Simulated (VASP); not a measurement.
# Ho3N in VASP: a series of runs

The runs below take Ho3N through single point, relaxation of cell and atoms, with PBE.

All numbers are computed with VASP 6.6.1; they aren't measurements. Logs are shortened: lines on timing, memory, paths and dates and some standing lists are left out, and cuts for length are marked.

### Step 1. The cell of the first run

Symmetry: I4/mmm, No. 139, tetragonal system. The conventional cell has a = 5.694 Å, b = 5.694 Å, c = 5.663 Å, α = 90.00°, β = 90.00°, γ = 90.00°. Within 3.7 Å of Ho (site symmetry mmm) lie 4 Ho at 2.83 to 2.85 Å and 2 N at 2.85 Å. Ho (site symmetry 4/mmm) has 2 N at 2.83 Å and 4 Ho at 2.85 Å within 3.7 Å. Within 3.7 Å of N (site symmetry 4/mmm) lie 6 Ho at 2.83 to 2.85 Å.

The cell was generated, and may not be a known phase.

### Step 2. Single point, PBE

INCAR reads:

```
PREC = Accurate ; ENCUT = 600
EDIFF = 1E-6 ; ISMEAR = 0
SIGMA = 0.2 ; LREAL = False
LASPH = True ; NELM = 200
ALGO = Normal ; ISIF = 2
LWAVE = False ; LCHARG = False
GGA = PE ; NBANDS = 24
GGA_COMPAT = False ; LMAXMIX = 6
```

KPOINTS reads:

```
Automatic mesh
0
Gamma
  5 5 5
```

POSCAR reads:

```
Ho3N
1.0
   -2.8471136528      2.8471136528      2.8315996810
    2.8471136528     -2.8471136528      2.8315996810
    2.8471136528      2.8471136528     -2.8315996810
Ho N
3 1
Direct
    0.5000000000      0.0000000000      0.5000000000
    0.0000000000      0.5000000000      0.5000000000
    0.0000000000      0.0000000000      0.0000000000
    0.5000000000      0.5000000000      0.0000000000
```

Potentials or basis: VASP PAW PBE potentials, release 64 (Ho_3, N), 4f in core.

The run is started by

```
cat potpaw_PBE.64/Ho_3/POTCAR potpaw_PBE.64/N/POTCAR > POTCAR
mpirun -np 1 vasp_std > vasp.out
```

OUTCAR:

```text
PREC = Accurate
   ENCUT = 600
   EDIFF = 1E-6
   ISMEAR = 0
   LREAL = False
   LASPH = True
   NELM = 200
   ISIF = 2
   GGA = PE

 ion  position               nearest neighbor table
   1  0.500  0.000  0.500-   2 2.83   2 2.83   3 2.85   3 2.85
   2  0.000  0.500  0.500-   1 2.83   1 2.83   3 2.85   3 2.85
   3  0.000  0.000  0.000-   1 2.85   2 2.85   2 2.85   1 2.85
   4  0.500  0.500  0.000-

  LATTYP: Found a body centered tetragonal cell.
 ALAT       =     5.6942273056
 C/A-ratio  =     0.9945509826

  Lattice vectors:

 A1 = (  -2.8471136528,   2.8471136528,   2.8315996810)
 A2 = (   2.8471136528,  -2.8471136528,   2.8315996810)
 A3 = (   2.8471136528,   2.8471136528,  -2.8315996810)

Analysis of symmetry for initial positions (statically):
=====================================================================
 Subroutine PRICEL returns:
 Original cell was already a primitive cell.

 Routine SETGRP: Setting up the symmetry group for a
 body centered tetragonal supercell.

 Subroutine GETGRP returns: Found 16 space group operations
 (whereof 16 operations were pure point group operations)
 out of a pool of 16 trial point group operations.

The static configuration has the point symmetry D_4h.

Analysis of symmetry for dynamics (positions and initial velocities):
=====================================================================
 Subroutine PRICEL returns:
 Original cell was already a primitive cell.

 Routine SETGRP: Setting up the symmetry group for a
 body centered tetragonal supercell.

 Subroutine GETGRP returns: Found 16 space group operations
 (whereof 16 operations were pure point group operations)
 out of a pool of 16 trial point group operations.

The dynamic configuration has the point symmetry D_4h.

 Subroutine INISYM returns: Found 16 space group operations
 (whereof 16 operations are pure point group operations),
 and found     1 'primitive' translations

----------------------------------------------------------------------------------------

                                     Primitive cell

[... 79 lines left out ...]
   ISTART =      0    job   : 0-new  1-cont  2-samecut
   ICHARG =      2    charge: 1-file 2-atom 10-const
   ISPIN  =      1    spin polarized calculation?
   LNONCOLLINEAR =      F non collinear calculations
   LSORBIT =      F    spin-orbit coupling
   LASPH  =      T    aspherical Exc in radial PAW
   ENCUT  =  600.0 eV  44.10 Ry    6.64 a.u.   9.83  9.83  9.83*2*pi/ulx,y,z
   NELM   =    200;   NELMIN=  2; NELMDL= -5     # of ELM steps
   EDIFF  = 0.1E-05   stopping-criterion for ELM
   LREAL  =      F    real-space projection
   EDIFFG = 0.1E-04   stopping-criterion for IOM
   NSW    =      0    number of steps for IOM
   IBRION =     -1    ionic relax: 0-MD 1-quasi-New 2-CG
   NFREE  =      0    steps in history (QN), initial steepest desc. (CG)
   ISIF   =      2    stress and relaxation
   ISYM   =      2    0-nonsym 1-usesym 2-fastsym
   POTIM  = 0.5000    time-step for ionic-motion
   TEBEG  =    0.0;   TEEND  =   0.0 temperature during run
   PSTRESS=    0.0 pullay stress
   NELECT =      32.0000    total number of electrons
   NUPDOWN=      -1.0000    fix difference up-down
   EMIN   =  10.00;   EMAX   =-10.00  energy-range for DOS
   EFERMI =   0.00;   METHOD = LEGACY
   ISMEAR =     0;   SIGMA  =   0.20  broadening in eV -4-tet -1-fermi 0-gaus
   EFERMI_NEDOS =   21; number of points for ismear=-14 and -15
   IALGO  =     38    algorithm
   IMIX   =      4    mixing-type and parameters
     AMIX     =   0.40;   BMIX     =  1.00
     AMIX_MAG =   1.60;   BMIX_MAG =  1.00
  volume/ion in A,a.u.               =      22.95       154.90
  Fermi-wavevector in a.u.,A,eV,Ry     =   1.152102  2.177157 18.059550  1.327339
  Thomas-Fermi vector in A             =   2.288755
   LORBIT       =      0    0 simple, 1 ext, 2 COOP (PROOUT), +10 PAW based schemes
   GGA     = PE    functional components
   LHFCALC =     F    Hartree Fock is set to
   AEXX    =    0.0000 exact exchange contribution
   IVDW    =     0    specifies the selected vdW correction
   LEPSILON=     F    determine dielectric tensor
   LRPA    =     F    only Hartree local field effects (RPA)
 non-spin polarized calculation
 Gauss-broadening in eV      SIGMA  =   0.20
  energy-cutoff  :      600.00
  volume of cell :       91.81
 maximum number of plane-waves:      3080
   NGX = 19   NGY = 19   NGZ = 19

 number of electron      32.0000001 magnetization

 Free energy of the ion-electron system (eV)
  ---------------------------------------------------
  ext. energy  EPLUGINS =         0.00000000
  ---------------------------------------------------
  free energy    TOTEN  =       -18.02665865 eV

  energy without entropy =      -17.91530875  energy(sigma->0) =      -17.97098370

 E-fermi :   3.2311     XC(G=0): -10.3316

 val. band max:        3.2081402362   @ k =  -0.2000  -0.2000   0.2000
 cond. band min:       3.2485784142   @ k =  -0.4000  -0.4000   0.2000
 fundamental gap:      0.0404381781
 Fermi energy:         3.2311161906

 k-point     1 :       0.0000    0.0000    0.0000
  band No.  band energies     occupation
      1     -21.6189      2.00000
      2     -21.5717      2.00000
      3     -21.5717      2.00000
      4     -20.2915      2.00000
      5     -20.2915      2.00000
      6     -20.2817      2.00000
[... 475 lines left out ...]
     23       7.4393      0.00000
     24       7.7712      0.00000

------------------------ aborting loop because EDIFF is reached ----------------------------------------

  FORCE on cell =-STRESS in cart. coord.  units (eV):
  Direction    XX          YY          ZZ          XY          YZ          ZX
  --------------------------------------------------------------------------------------
  -------------------------------------------------------------------------------------
  Total        0.3735720      0.3735720      0.5984550      0.0000000     -0.0000000      0.0000000
  in kB        6.5190363      6.5190363     10.4433692      0.0000000     -0.0000000      0.0000000
  external PRESSURE =       7.8271473 kB  Pullay stress =       0.0000000 kB

 VOLUME and BASIS-vectors are now :
 -----------------------------------------------------------------------------
  energy-cutoff  :      600.00
  volume of cell :       91.81
      direct lattice vectors                 reciprocal lattice vectors
    -2.847113653  2.847113653  2.831599681     0.000000000  0.175616453  0.176578633
     2.847113653 -2.847113653  2.831599681     0.175616453  0.000000000  0.176578633
     2.847113653  2.847113653 -2.831599681     0.175616453  0.175616453  0.000000000

 POSITION                                       TOTAL-FORCE (eV/Angst)
 -----------------------------------------------------------------------------------
      0.00000      2.84711      0.00000        -0.000000      0.000000     -0.000000
      2.84711      0.00000      0.00000         0.000000     -0.000000      0.000000
      0.00000      0.00000      0.00000         0.000000     -0.000000     -0.000000
      0.00000      0.00000      2.83160        -0.000000      0.000000      0.000000
 -----------------------------------------------------------------------------------
    total drift:                               -0.000000     -0.000000      0.000000

  FREE ENERGIE OF THE ION-ELECTRON SYSTEM (eV)
  ---------------------------------------------------
  free  energy   TOTEN  =       -18.0266586456 eV

  energy  without entropy=      -17.9153087511  energy(sigma->0) =      -17.97098370
```

OSZICAR:

```text
N       E                     dE             d eps       ncg     rms          rms(c)
DAV:   1     0.288320146027E+03    0.28832E+03   -0.13478E+04   944   0.140E+03
DAV:   2     0.114546625305E+02   -0.27687E+03   -0.26674E+03  1280   0.636E+02
DAV:   3    -0.158242910293E+02   -0.27279E+02   -0.24367E+02  1408   0.153E+02
DAV:   4    -0.188569255883E+02   -0.30326E+01   -0.27938E+01  1488   0.397E+01
DAV:   5    -0.189745543970E+02   -0.11763E+00   -0.11599E+00  1448   0.929E+00    0.217E+01
DAV:   6    -0.199128472030E+02   -0.93829E+00   -0.19958E+01  1424   0.157E+01    0.219E+01
DAV:   7    -0.179576461803E+02    0.19552E+01   -0.36282E+00  1416   0.838E+00    0.126E+01
DAV:   8    -0.180319658335E+02   -0.74320E-01   -0.78233E-01  1360   0.517E+00    0.834E-01
DAV:   9    -0.180278059011E+02    0.41599E-02   -0.19015E-02  1480   0.109E+00    0.447E-01
DAV:  10    -0.180267112382E+02    0.10947E-02   -0.70847E-03  1472   0.469E-01    0.743E-02
DAV:  11    -0.180266594714E+02    0.51767E-04   -0.43653E-04  1432   0.173E-01    0.473E-02
DAV:  12    -0.180266582461E+02    0.12253E-05   -0.21524E-05  1392   0.455E-02    0.776E-03
DAV:  13    -0.180266586456E+02   -0.39949E-06   -0.24576E-06  1104   0.109E-02
   1 F= -.18026659E+02 E0= -.17970984E+02  d E =-.111350E+00
```

Wall time 32 s (1 thread of Intel Xeon 6975P-C (Granite Rapids), shared host); peak memory 0.25 GiB.

Results:

| Property | Result |
| --- | --- |
| Free energy | -18.0267 eV |
| Pressure | 0.8 GPa |
| Band gap on the k mesh | zero (bands 16 and 17 overlap by 1.98 eV) |

Levels at points of the mesh, in eV from the Fermi level:
| k point | band 14 | band 15 | band 16 | band 17 | band 18 | band 19 |
| --- | --- | --- | --- | --- | --- | --- |
| (0.00, 0.00, 0.00) | -2.00 | -1.29 | -1.29 | -1.28 | -0.71 | -0.70 |

Caveat: spin-orbit coupling is left out, which moves the levels of the heavy elements; the 4f electrons are frozen in the core, so they carry no moment and show no levels; the run has no spin polarisation.

### Step 3. Relaxation of cell and atoms, PBE

This run uses another cell than the first one, of 21.02 Å³/atom.

INCAR reads:

```
PREC = Accurate
ENCUT = 600
EDIFF = 1E-7
ISMEAR = 0
SIGMA = 0.2
LREAL = False
LASPH = True
NELM = 200
ALGO = Normal
ISIF = 3
LWAVE = False
LCHARG = False
GGA = PE
IBRION = 2
NSW = 36
EDIFFG = -0.08
GGA_COMPAT = False
NELMIN = 4
LMAXMIX = 6
```

KPOINTS is that of step 2.

POSCAR reads:

```
Ho3N
1.0
   -2.7596863900      2.7596863900      2.7596863900
    2.7596863900     -2.7596863900      2.7596863900
    2.7596863900      2.7596863900     -2.7596863900
Ho N
3 1
Direct
    0.0000000000      0.5000000000      0.5000000000
    0.5000000000      0.0000000000      0.5000000000
    0.5000000000      0.5000000000      0.0000000000
    0.0000000000      0.0000000000      0.0000000000
```

Potentials or basis: VASP PAW PBE potentials, release 64 (Ho_3, N), 4f in core.

The run is started by

```
cat potpaw_PBE.64/Ho_3/POTCAR potpaw_PBE.64/N/POTCAR > POTCAR
mpirun -np 1 vasp_std > vasp.out
```

OUTCAR:

```text
PREC = Accurate
   ENCUT = 600
   EDIFF = 1E-7
   ISMEAR = 0
   LREAL = False
   LASPH = True
   NELM = 200
   ISIF = 3
   GGA = PE
   IBRION = 2
   NSW = 36
   EDIFFG = -0.08
   NELMIN = 4

 ion  position               nearest neighbor table
   1  0.000  0.500  0.500-   2 2.76   3 2.76   4 2.76   4 2.76   3 2.76   2 2.76
   2  0.500  0.000  0.500-   1 2.76   3 2.76   4 2.76   3 2.76   4 2.76   1 2.76
   3  0.500  0.500  0.000-   1 2.76   2 2.76   4 2.76   2 2.76   1 2.76   4 2.76
   4  0.000  0.000  0.000-   1 2.76   2 2.76   3 2.76   1 2.76   2 2.76   3 2.76

  LATTYP: Found a body centered cubic cell.
 ALAT       =     5.5193727800
[... 462 lines left out ...]
  -------------------------------------------------------------------------------------
  Total        0.0951416      0.0951416      0.0951416      0.0000000      0.0000000      0.0000000
  in kB        1.6354074      1.6354074      1.6354074      0.0000000      0.0000000      0.0000000
  external PRESSURE =       1.6354074 kB  Pullay stress =       0.0000000 kB

 VOLUME and BASIS-vectors are now :
 -----------------------------------------------------------------------------
  energy-cutoff  :      600.00
  volume of cell :       93.21
      direct lattice vectors                 reciprocal lattice vectors
    -2.856263787  2.856263787  2.856263787     0.000000000  0.175053860  0.175053860
     2.856263787 -2.856263787  2.856263787     0.175053860  0.000000000  0.175053860
     2.856263787  2.856263787 -2.856263787     0.175053860  0.175053860  0.000000000

 POSITION                                       TOTAL-FORCE (eV/Angst)
 -----------------------------------------------------------------------------------
      2.85626      0.00000      0.00000        -0.000000     -0.000000     -0.000000
      0.00000      2.85626      0.00000         0.000000      0.000000     -0.000000
      2.85626      2.85626      0.00000         0.000000      0.000000      0.000000
      2.85626      2.85626      2.85626        -0.000000      0.000000      0.000000
 -----------------------------------------------------------------------------------
    total drift:                                0.000000     -0.000000      0.000000

  FREE ENERGIE OF THE ION-ELECTRON SYSTEM (eV)
  ---------------------------------------------------
  free  energy   TOTEN  =       -18.0291933994 eV

  energy  without entropy=      -17.9219117672  energy(sigma->0) =      -17.97555258

 reached required accuracy - stopping structural energy minimisation
```

OSZICAR:

```text
N       E                     dE             d eps       ncg     rms          rms(c)
DAV:   1     0.302492444868E+03    0.30249E+03   -0.14181E+04   464   0.171E+03
DAV:   2     0.162234081498E+02   -0.28627E+03   -0.28004E+03   600   0.786E+02
DAV:   3    -0.136119481818E+02   -0.29835E+02   -0.27510E+02   664   0.186E+02
[... 20 lines left out ...]
DAV:   7    -0.180291843301E+02    0.48818E-03   -0.25172E-03   652   0.310E-01    0.732E-02
DAV:   8    -0.180291926988E+02   -0.83687E-05   -0.26742E-04   676   0.122E-01    0.115E-02
DAV:   9    -0.180291936092E+02   -0.91040E-06   -0.12144E-05   676   0.348E-02    0.882E-03
DAV:  10    -0.180291933312E+02    0.27793E-06   -0.23679E-06   540   0.102E-02    0.167E-03
DAV:  11    -0.180291933994E+02   -0.68147E-07   -0.24622E-07   412   0.437E-03
   2 F= -.18029193E+02 E0= -.17975553E+02  d E =-.148904E+00
```

CONTCAR:

```text
Ho3N
   1.00000000000000
    -2.8562637870612648    2.8562637870612648    2.8562637870612648
     2.8562637870612648   -2.8562637870612648    2.8562637870612648
     2.8562637870612648    2.8562637870612648   -2.8562637870612648
  Ho              N
     3     1
Direct
     0.0000000000000000    0.5000000000000000    0.5000000000000000
     0.5000000000000000    0.0000000000000000    0.5000000000000000
     0.5000000000000000    0.5000000000000000    1.0000000000000000
     1.0000000000000000    1.0000000000000000    1.0000000000000000

  0.00000000E+00  0.00000000E+00  0.00000000E+00
  0.00000000E+00  0.00000000E+00  0.00000000E+00
  0.00000000E+00  0.00000000E+00  0.00000000E+00
  0.00000000E+00  0.00000000E+00  0.00000000E+00
```

It took 37 s on 1 thread of Intel Xeon 6975P-C (Granite Rapids), shared host; peak memory 0.25 GiB.

Results:

```yaml
Free_energy: -18.0292 eV
Relaxed_volume: 23.30 Å³/atom
Relaxed_cell: a = 4.947 Å, b = 4.947 Å, c = 4.947 Å, α = 109.47°, β = 109.47°, γ = 109.47°
Space_group_after_relaxing_to_0.1_Å: Im-3m (No. 229)
Energy_gained_by_relaxing: 37.2 meV/atom
Ionic_steps: 2
Pressure_after_relaxing: 0.2 GPa
Band_gap_on_the_k_mesh: zero (bands 16 and 17 overlap by 1.95 eV)
```

The path:
| step | energy change (eV) | largest force (eV/Å) | pressure (GPa) | volume (Å³) |
| --- | --- | --- | --- | --- |
| 1 | 0.0000 | 0.0000 | 5.53 | 84.07 |
| 2 | -0.1489 | 0.0000 | 0.16 | 93.21 |

Final structure:
```cif
data_structure
_symmetry_space_group_name_H-M 'P 1'
_symmetry_Int_Tables_number 1
_cell_length_a 4.9472
_cell_length_b 4.9472
_cell_length_c 4.9472
_cell_angle_alpha 109.471
_cell_angle_beta 109.471
_cell_angle_gamma 109.471
_cell_volume 93.21
loop_
_atom_site_label
_atom_site_type_symbol
_atom_site_fract_x
_atom_site_fract_y
_atom_site_fract_z
_atom_site_occupancy
Ho1 Ho 0.00000 0.50000 0.50000 1
Ho2 Ho 0.50000 0.00000 0.50000 1
Ho3 Ho 0.50000 0.50000 0.00000 1
N1 N 0.00000 0.00000 0.00000 1
```

Levels at points of the mesh, in eV from the Fermi level:
```
           k point  band 12  band 13  band 14  band 15  band 16  band 17  band 18  band 19  band 20
(0.00, 0.00, 0.00)    -1.95    -1.95    -1.95    -1.27    -1.27    -1.27    -0.70    -0.70     3.31
```

Caveat: spin-orbit coupling is left out, which moves the levels of the heavy elements; the 4f electrons are frozen in the core, so they carry no moment and show no levels; the run has no spin polarisation. Spin polarisation is off, so any magnetic state and its effect on volume and gap are missing.

The gap in the log of VASP goes by the Fermi energy; the results here count the filled bands.